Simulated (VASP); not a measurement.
## CaO: single point with PBE+D3(BJ)

Crystal: CaO.

```xyz
2
Lattice="0.0000 2.2369 2.2369 2.2369 0.0000 2.2369 2.2369 2.2369 0.0000" Properties=species:S:1:pos:R:3 pbc="T T T"
Ca    0.0000    0.0000    0.0000
O     2.2369    2.2369    2.2369
```

```yaml
Program: VASP 6.6.1
Task: single point
Functional: PBE
Dispersion: D3(BJ)
Potentials_or_basis: VASP PAW PBE potentials, release 64 (Ca_sv, O)
Cutoff: 600 eV
k_mesh: 10 × 10 × 10
Occupations: gaussian, width 0.02 eV
Spin: no spin polarisation
```

| Item | Value |
| --- | --- |
| Pressure | 36.4 GPa |
| Band gap on the k mesh | 3.44 eV (least direct gap 3.72 eV) |
| Dispersion energy per atom | -0.340 eV |

Levels at points of the mesh, in eV from the valence-band top:
```tsv
k point	band 4	band 5	band 6	band 7	band 8	band 9	band 10	band 11	band 12	band 13
(0.00, 0.00, 0.00)	-17.40	-15.95	0.00	0.00	0.00	6.68	6.68	6.68	6.70	8.60
(0.50, 0.00, 0.00)	-17.48	-13.60	-3.19	-1.72	-1.72	8.08	9.54	9.54	10.28	12.33
(0.50, 0.50, 0.00)	-17.85	-15.80	-1.06	-0.28	-0.28	3.44	9.77	10.12	11.03	11.03
```

Run time: 26 s on 1 thread of Intel Xeon 8259CL, on a shared host, peak memory 0.18 GiB.

Caveat: the cell stands under pressure. A k mesh can miss the band edges.
